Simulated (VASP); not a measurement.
# Si2Mo (I4/mmm) in VASP: further runs, part 2 of 2

VASP 6.6.1. The steps go on from the part before.

### 4 Single point, LDA

This run uses another cell than the first one, of 13.06 Å³/atom.

The input, INCAR:

```
PREC = Accurate
ENCUT = 520
EDIFF = 1E-6
ISMEAR = -1
SIGMA = 0.05
LREAL = False
LASPH = True
NELM = 60
ALGO = Normal
ISIF = 2
LWAVE = False
LCHARG = True
GGA = CA
LELF = True
LVHAR = True
NBANDS = 18
```

The input, KPOINTS:

```
regular mesh
0
Gamma
  12 12 12
```

The input, POSCAR:

```
Si2Mo
1.0
   -1.5870113916      1.5870113916      3.8891096541
    1.5870113916     -1.5870113916      3.8891096541
    1.5870113916      1.5870113916     -3.8891096541
Mo Si
1 2
Direct
    0.0000000000      0.0000000000      0.0000000000
    0.6648265062      0.6648265062      0.0000000000
    0.3351734938      0.3351734938      0.0000000000
```

Potentials or basis: VASP PAW LDA potentials, release 64 (Mo_sv, Si).

Command:

```
$ cat potpaw_LDA.64/Mo_sv/POTCAR potpaw_LDA.64/Si/POTCAR > POTCAR
$ mpirun -np 1 vasp_std > vasp.out
```

OUTCAR:

```text
PREC = Accurate
   ENCUT = 520
   EDIFF = 1E-6
   ISMEAR = -1
   LREAL = False
   LASPH = True
   NELM = 60
   ISIF = 2
   GGA = CA

 ion  position               nearest neighbor table
   1  0.000  0.000  0.000-   2 2.58   2 2.58   2 2.58   3 2.58   2 2.58   3 2.58   3 2.58   3 2.58
                             2 2.61   3 2.61
   2  0.665  0.665  0.000-   3 2.56   1 2.58   1 2.58   1 2.58   1 2.58   3 2.61   3 2.61   3 2.61
                             3 2.61   1 2.61
   3  0.335  0.335  0.000-   2 2.56   1 2.58   1 2.58   1 2.58   1 2.58   2 2.61   2 2.61   2 2.61
                             2 2.61   1 2.61

  LATTYP: Found a body centered tetragonal cell.
 ALAT       =     3.1740227832
 C/A-ratio  =     2.4505871065

  Lattice vectors:

 A1 = (  -1.5870113916,   1.5870113916,   3.8891096541)
 A2 = (   1.5870113916,  -1.5870113916,   3.8891096541)
 A3 = (   1.5870113916,   1.5870113916,  -3.8891096541)

Analysis of symmetry for initial positions (statically):
=====================================================================
 Subroutine PRICEL returns:
 Original cell was already a primitive cell.

 Routine SETGRP: Setting up the symmetry group for a
 body centered tetragonal supercell.

 Subroutine GETGRP returns: Found 16 space group operations
 (whereof 16 operations were pure point group operations)
 out of a pool of 16 trial point group operations.

The static configuration has the point symmetry D_4h.

Analysis of symmetry for dynamics (positions and initial velocities):
=====================================================================
 Subroutine PRICEL returns:
 Original cell was already a primitive cell.

 Routine SETGRP: Setting up the symmetry group for a
 body centered tetragonal supercell.

 Subroutine GETGRP returns: Found 16 space group operations
 (whereof 16 operations were pure point group operations)
 out of a pool of 16 trial point group operations.

[... 114 lines left out ...]
   NUPDOWN=      -1.0000    fix difference up-down
   EMIN   =  10.00;   EMAX   =-10.00  energy-range for DOS
   EFERMI =   0.00;   METHOD = LEGACY
   ISMEAR =    -1;   SIGMA  =   0.05  broadening in eV -4-tet -1-fermi 0-gaus
   EFERMI_NEDOS =   21; number of points for ismear=-14 and -15
   IALGO  =     38    algorithm
   IMIX   =      4    mixing-type and parameters
     AMIX     =   0.40;   BMIX     =  1.00
     AMIX_MAG =   1.60;   BMIX_MAG =  1.00
  volume/ion in A,a.u.               =      13.06        88.13
  Fermi-wavevector in a.u.,A,eV,Ry     =   1.350597  2.552257 24.818537  1.824111
  Thomas-Fermi vector in A             =   2.478088
   LORBIT       =      0    0 simple, 1 ext, 2 COOP (PROOUT), +10 PAW based schemes
   GGA     = CA    functional components
   LHFCALC =     F    Hartree Fock is set to
   AEXX    =    0.0000 exact exchange contribution
   IVDW    =     0    specifies the selected vdW correction
   LEPSILON=     F    determine dielectric tensor
   LRPA    =     F    only Hartree local field effects (RPA)
 non-spin polarized calculation
  energy-cutoff  :      520.00
  volume of cell :       39.18
 maximum number of plane-waves:      1079
 NGX is ok and might be reduce to    36

 number of electron      22.0000000 magnetization

 Free energy of the ion-electron system (eV)
  ---------------------------------------------------
  ext. energy  EPLUGINS =         0.00000000
  ---------------------------------------------------
  free energy    TOTEN  =       -25.81941796 eV

  energy without entropy =      -25.81701912  energy(sigma->0) =      -25.81821854

 E-fermi :  12.5807     XC(G=0): -12.6774

 val. band max:       12.5379725988   @ k =  -0.4167   0.5000   0.3333
 cond. band min:      12.5887451173   @ k =   0.0833   0.0000   0.0000
 fundamental gap:      0.0507725186
 Fermi energy:        12.5806868004

 k-point     1 :       0.0000    0.0000    0.0000
  band No.  band energies     occupation
      1     -47.7412      2.00000
      2     -22.1047      2.00000
      3     -22.0090      2.00000
      4     -22.0090      2.00000
      5      -0.9694      2.00000
      6       6.0583      2.00000
[... 481 lines left out ...]
      5       2.0180      2.00000
      6       4.5447      2.00000
[... 10 lines left out ...]
     17      20.0400      0.00000
     18      20.9903      0.00000

 [... further k-points ...]
[... 5 lines left out ...]
  --------------------------------------------------------------------------------------
  -------------------------------------------------------------------------------------
  Total        0.1492461      0.1492461      0.1538598      0.0000000     -0.0000000      0.0000000
  in kB        6.1030001      6.1030001      6.2916615      0.0000000     -0.0000000      0.0000000
  external PRESSURE =       6.1658872 kB  Pullay stress =       0.0000000 kB

 VOLUME and BASIS-vectors are now :
 -----------------------------------------------------------------------------
  energy-cutoff  :      520.00
  volume of cell :       39.18
      direct lattice vectors                 reciprocal lattice vectors
    -1.587011392  1.587011392  3.889109654     0.000000000  0.315057600  0.128564130
     1.587011392 -1.587011392  3.889109654     0.315057600  0.000000000  0.128564130
     1.587011392  1.587011392 -3.889109654     0.315057600  0.315057600  0.000000000

 POSITION                                       TOTAL-FORCE (eV/Angst)
 -----------------------------------------------------------------------------------
      0.00000      0.00000      0.00000        -0.000000     -0.000000     -0.000000
      0.00000      0.00000      5.17117        -0.000000     -0.000000      0.006099
      0.00000      0.00000      2.60705         0.000000      0.000000     -0.006099
 -----------------------------------------------------------------------------------
    total drift:                               -0.000000     -0.000000      0.000000

  FREE ENERGIE OF THE ION-ELECTRON SYSTEM (eV)
  ---------------------------------------------------
  free  energy   TOTEN  =       -25.8194179625 eV

  energy  without entropy=      -25.8170191227  energy(sigma->0) =      -25.81821854
```

stdout:

```text
POSCAR found type information on POSCAR MoSi
 POSCAR found :  2 types and       3 ions
 scaLAPACK will be used
 LDA part: xc-table for (Slater(with rela. corr.)+CA(PZ))
 , standard interpolation
 POSCAR, INCAR and KPOINTS ok, starting setup
 FFT: planning ... GRIDC
 FFT: planning ... GRID_SOFT
 FFT: planning ... GRID
 WAVECAR not read
 entering main loop
```

It took 84 s on 1 thread of Intel Xeon Platinum 8488C (Sapphire Rapids), shared host; peak memory 0.24 GiB.

What came out:

```
Free energy            : -25.8194 eV
Pressure               : 0.6 GPa
Largest force          : 0.006 eV/Å
Band gap on the k mesh : zero (bands 11 and 12 overlap by 0.94 eV)
```

Forces in eV/Å, atoms in the order of the input:
```
Mo   0.000  0.000  0.000
Si   0.000  0.000  0.006
Si   0.000  0.000 -0.006
```

Levels at points of the mesh, in eV from the Fermi level:
```csv
k point,band 8,band 9,band 10,band 11,band 12,band 13,band 14,band 15
"(0.00, 0.00, 0.00)",-3.19,-2.67,-2.67,0.40,3.19,3.30,3.60,3.60
"(0.50, 0.00, 0.00)",-4.50,-2.66,-2.64,-0.52,2.33,3.16,4.25,4.26
"(0.50, 0.50, 0.00)",-5.16,-4.50,-3.14,-1.15,2.38,2.83,3.24,3.45
"(0.50, 0.50, 0.50)",-2.25,-0.59,-0.59,-0.44,-0.44,0.54,4.81,5.34
```

### 5 Single point, PBEsol

This run uses another cell than the first one, of 13.27 Å³/atom.

The input, INCAR:

```
SYSTEM = Si2Mo
ALGO = Normal
EDIFF = 1E-6
ENCUT = 520
GGA = PS
ISIF = 2
ISMEAR = -1
LASPH = .True.
LCHARG = .False.
LREAL = .False.
LWAVE = .False.
NBANDS = 18
NELM = 100
PREC = Accurate
SIGMA = 0.05
```

The input, KPOINTS:

```
k-points
0
Gamma
  12 12 12
  0 0 0
```

The input, POSCAR:

```
Si2Mo
1.0
   -1.5949857990      1.5949857990      3.9109807004
    1.5949857990     -1.5949857990      3.9109807004
    1.5949857990      1.5949857990     -3.9109807004
Mo Si
1 2
Direct
    0.0000000000      0.0000000000      0.0000000000
    0.6649529398      0.6649529398      0.0000000000
    0.3350470602      0.3350470602      0.0000000000
```

Potentials or basis: VASP PAW PBE potentials, release 64 (Mo_sv, Si).

Command:

```
$ cat potpaw_PBE.64/Mo_sv/POTCAR potpaw_PBE.64/Si/POTCAR > POTCAR
$ mpirun -np 1 vasp_std > vasp.out
```

OUTCAR:

```text
SYSTEM = Si2Mo
   EDIFF = 1E-6
   ENCUT = 520
   GGA = PS
   ISIF = 2
   ISMEAR = -1
   LASPH = .True.
   LREAL = .False.
   NELM = 100
   PREC = Accurate

 ion  position               nearest neighbor table
   1  0.000  0.000  0.000-   2 2.60   3 2.60   2 2.60   3 2.60   2 2.60   3 2.60   3 2.60   2 2.60
                             2 2.62   3 2.62
   2  0.665  0.665  0.000-   3 2.58   1 2.60   1 2.60   1 2.60   1 2.60   3 2.62   3 2.62   3 2.62
                             3 2.62   1 2.62
   3  0.335  0.335  0.000-   2 2.58   1 2.60   1 2.60   1 2.60   1 2.60   2 2.62   2 2.62   2 2.62
                             2 2.62   1 2.62

  LATTYP: Found a body centered tetragonal cell.
 ALAT       =     3.1899715980
 C/A-ratio  =     2.4520473492

  Lattice vectors:

 A1 = (  -1.5949857990,   1.5949857990,   3.9109807004)
 A2 = (   1.5949857990,  -1.5949857990,   3.9109807004)
 A3 = (   1.5949857990,   1.5949857990,  -3.9109807004)

Analysis of symmetry for initial positions (statically):
=====================================================================
 Subroutine PRICEL returns:
 Original cell was already a primitive cell.

 Routine SETGRP: Setting up the symmetry group for a
 body centered tetragonal supercell.

 Subroutine GETGRP returns: Found 16 space group operations
 (whereof 16 operations were pure point group operations)
 out of a pool of 16 trial point group operations.

The static configuration has the point symmetry D_4h.

Analysis of symmetry for dynamics (positions and initial velocities):
=====================================================================
 Subroutine PRICEL returns:
 Original cell was already a primitive cell.

 Routine SETGRP: Setting up the symmetry group for a
 body centered tetragonal supercell.

 Subroutine GETGRP returns: Found 16 space group operations
 (whereof 16 operations were pure point group operations)
 out of a pool of 16 trial point group operations.

[... 120 lines left out ...]
   IMIX   =      4    mixing-type and parameters
     AMIX     =   0.40;   BMIX     =  1.00
     AMIX_MAG =   1.60;   BMIX_MAG =  1.00
  volume/ion in A,a.u.               =      13.27        89.52
  Fermi-wavevector in a.u.,A,eV,Ry     =   1.343577  2.538993 24.561233  1.805200
  Thomas-Fermi vector in A             =   2.471640
   LORBIT       =      0    0 simple, 1 ext, 2 COOP (PROOUT), +10 PAW based schemes
   GGA     = PS    functional components
   LHFCALC =     F    Hartree Fock is set to
   AEXX    =    0.0000 exact exchange contribution
   IVDW    =     0    specifies the selected vdW correction
   LEPSILON=     F    determine dielectric tensor
   LRPA    =     F    only Hartree local field effects (RPA)
 non-spin polarized calculation
  energy-cutoff  :      520.00
  volume of cell :       39.80
 maximum number of plane-waves:      1104
 NGX is ok and might be reduce to    36

 number of electron      22.0000000 magnetization

 Free energy of the ion-electron system (eV)
  ---------------------------------------------------
  ext. energy  EPLUGINS =         0.00000000
  ---------------------------------------------------
  free energy    TOTEN  =       -25.07983103 eV

  energy without entropy =      -25.07741422  energy(sigma->0) =      -25.07862263

 E-fermi :  12.3303     XC(G=0): -12.5626

 val. band max:       12.2871520123   @ k =  -0.4167   0.5000   0.3333
 cond. band min:      12.3401816419   @ k =   0.0833   0.0000  -0.0000
 fundamental gap:      0.0530296296
 Fermi energy:        12.3303283003

 k-point     1 :       0.0000    0.0000    0.0000
  band No.  band energies     occupation
      1     -48.2685      2.00000
      2     -22.4591      2.00000
      3     -22.3749      2.00000
      4     -22.3749      2.00000
      5      -1.1625      2.00000
      6       5.8682      2.00000
[... 481 lines left out ...]
      5       1.8018      2.00000
      6       4.3330      2.00000
[... 10 lines left out ...]
     17      19.7200      0.00000
     18      20.6399      0.00000

 [... further k-points ...]

------------------------ aborting loop because EDIFF is reached ----------------------------------------

  FORCE on cell =-STRESS in cart. coord.  units (eV):
  Direction    XX          YY          ZZ          XY          YZ          ZX
  --------------------------------------------------------------------------------------
  -------------------------------------------------------------------------------------
  Total        0.0988045      0.0988045      0.0870716      0.0000000      0.0000000      0.0000000
  in kB        3.9776641      3.9776641      3.5053229      0.0000000      0.0000000      0.0000000
  external PRESSURE =       3.8202171 kB  Pullay stress =       0.0000000 kB

 VOLUME and BASIS-vectors are now :
 -----------------------------------------------------------------------------
  energy-cutoff  :      520.00
  volume of cell :       39.80
      direct lattice vectors                 reciprocal lattice vectors
    -1.594985799  1.594985799  3.910980700     0.000000000  0.313482415  0.127845172
     1.594985799 -1.594985799  3.910980700     0.313482415  0.000000000  0.127845172
     1.594985799  1.594985799 -3.910980700     0.313482415  0.313482415  0.000000000

 POSITION                                       TOTAL-FORCE (eV/Angst)
 -----------------------------------------------------------------------------------
      0.00000      0.00000      0.00000        -0.000000     -0.000000      0.000000
      0.00000      0.00000      5.20124        -0.000000     -0.000000      0.003953
      0.00000      0.00000      2.62073         0.000000      0.000000     -0.003953
 -----------------------------------------------------------------------------------
    total drift:                                0.000000     -0.000000     -0.000000

  FREE ENERGIE OF THE ION-ELECTRON SYSTEM (eV)
  ---------------------------------------------------
  free  energy   TOTEN  =       -25.0798310346 eV

  energy  without entropy=      -25.0774142157  energy(sigma->0) =      -25.07862263
```

OSZICAR:

```text
N       E                     dE             d eps       ncg     rms          rms(c)
DAV:   1     0.119969284003E+03    0.11997E+03   -0.11334E+04  5876   0.117E+03
DAV:   2    -0.229515786507E+02   -0.14292E+03   -0.13988E+03  7080   0.299E+02
DAV:   3    -0.260310012780E+02   -0.30794E+01   -0.30548E+01  7204   0.391E+01
DAV:   4    -0.260483670627E+02   -0.17366E-01   -0.17351E-01  6936   0.319E+00
DAV:   5    -0.260484792227E+02   -0.11216E-03   -0.11215E-03  6928   0.271E-01    0.231E+01
DAV:   6    -0.252535555960E+02    0.79492E+00   -0.56448E+00  6196   0.156E+01    0.506E+00
DAV:   7    -0.251223579471E+02    0.13120E+00   -0.84450E-01  6120   0.555E+00    0.476E+00
DAV:   8    -0.250810226860E+02    0.41335E-01   -0.10890E-01  6368   0.240E+00    0.451E-01
DAV:   9    -0.250799576629E+02    0.10650E-02   -0.20675E-03  6880   0.358E-01    0.244E-01
DAV:  10    -0.250798473728E+02    0.11029E-03   -0.51074E-04  6556   0.192E-01    0.600E-02
DAV:  11    -0.250798340591E+02    0.13314E-04   -0.16324E-04  6490   0.947E-02    0.407E-02
DAV:  12    -0.250798316182E+02    0.24410E-05   -0.24439E-05  6244   0.353E-02    0.996E-03
DAV:  13    -0.250798310346E+02    0.58350E-06   -0.14999E-06  3644   0.104E-02
   1 F= -.25079831E+02 E0= -.25078623E+02  d E =-.241682E-02
```

stdout:

```text
POSCAR found type information on POSCAR MoSi
 POSCAR found :  2 types and       3 ions
 scaLAPACK will be used
 -----------------------------------------------------------------------------
|                                                                             |
|                                                                             |
|     You enforced a specific xc type in the INCAR file but a different       |
|     I HOPE YOU KNOW WHAT YOU ARE DOING!                                     |
|                                                                             |
 -----------------------------------------------------------------------------

 LDA part: xc-table for (Slater+PW92), standard interpolation
 POSCAR, INCAR and KPOINTS ok, starting setup
 FFT: planning ... GRIDC
 FFT: planning ... GRID_SOFT
 FFT: planning ... GRID
 WAVECAR not read
 entering main loop
```

It took 89 s on 1 thread of Intel Xeon Platinum 8488C (Sapphire Rapids), shared host; peak memory 0.28 GiB.

What came out:

```
Free energy            : -25.0798 eV
Pressure               : 0.4 GPa
Largest force          : 0.004 eV/Å
Band gap on the k mesh : zero (bands 11 and 12 overlap by 0.95 eV)
```

Forces in eV/Å, atoms in the order of the input:
```
Mo   0.000  0.000  0.000
Si   0.000  0.000  0.004
Si   0.000  0.000 -0.004
```

Levels at points of the mesh, in eV from the Fermi level:
```
           k point  band 7  band 8  band 9  band 10  band 11  band 12  band 13  band 14  band 15  band 16
(0.00, 0.00, 0.00)   -3.39   -3.13   -2.63    -2.63     0.39     3.14     3.24     3.57     3.57     4.14
(0.50, 0.00, 0.00)   -5.01   -4.51   -2.62    -2.60    -0.51     2.30     3.14     4.16     4.23     5.52
(0.50, 0.50, 0.00)   -5.68   -5.17   -4.47    -3.10    -1.21     2.35     2.78     3.19     3.38     4.76
(0.50, 0.50, 0.50)   -3.61   -2.23   -0.58    -0.58    -0.45    -0.45     0.53     4.78     5.26     6.02
```

Caveat: the PAW data sets were made with another functional, which shifts forces and pressure a little.

### 6 Summary

```tsv
level	potentials or basis	spin	cell	k mesh	smearing	grid for exact exchange (PRECFOCK)	share of exact exchange	gap on the mesh (eV)	pressure (GPa)	largest force (eV/Å)
B3LYP	VASP PAW PBE potentials, release 64 (Mo_sv, Si)	off	a = 4.535 Å, angles 138.7, 138.7, 59.9°, 3 atoms, atomic positions A	6 × 6 × 6	fermi-dirac 0.02 eV	Normal	0.2	none	5.1	0.45
PBE	VASP PAW PBE potentials, release 64 (Mo_sv, Si)	non-collinear, typed start	a = 4.535 Å, angles 138.7, 138.7, 59.9°, 3 atoms, atomic positions A	9 × 9 × 9	fermi-dirac 0.05 eV	-	-	none	2.4	0.30
LDA	VASP PAW LDA potentials, release 64 (Mo_sv, Si)	off	a = 4.490 Å, angles 138.6, 138.6, 60.0°, 3 atoms, atomic positions B	12 × 12 × 12	fermi-dirac 0.05 eV	-	-	none	0.6	0.01
PBEsol	VASP PAW PBE potentials, release 64 (Mo_sv, Si)	off	a = 4.515 Å, angles 138.6, 138.6, 59.9°, 3 atoms, atomic positions C	12 × 12 × 12	fermi-dirac 0.05 eV	-	-	none	0.4	-
```

Alike in all rows: task single point; cutoff (eV) 520.

Caveats: the PAW data sets were made with another functional, which shifts forces and pressure a little (at least some runs); the cell stands under pressure (at least some runs).

Absolute energies hang on the potentials; compare differences alone.

The gap in the log of VASP goes by the Fermi energy; the results here count the filled bands.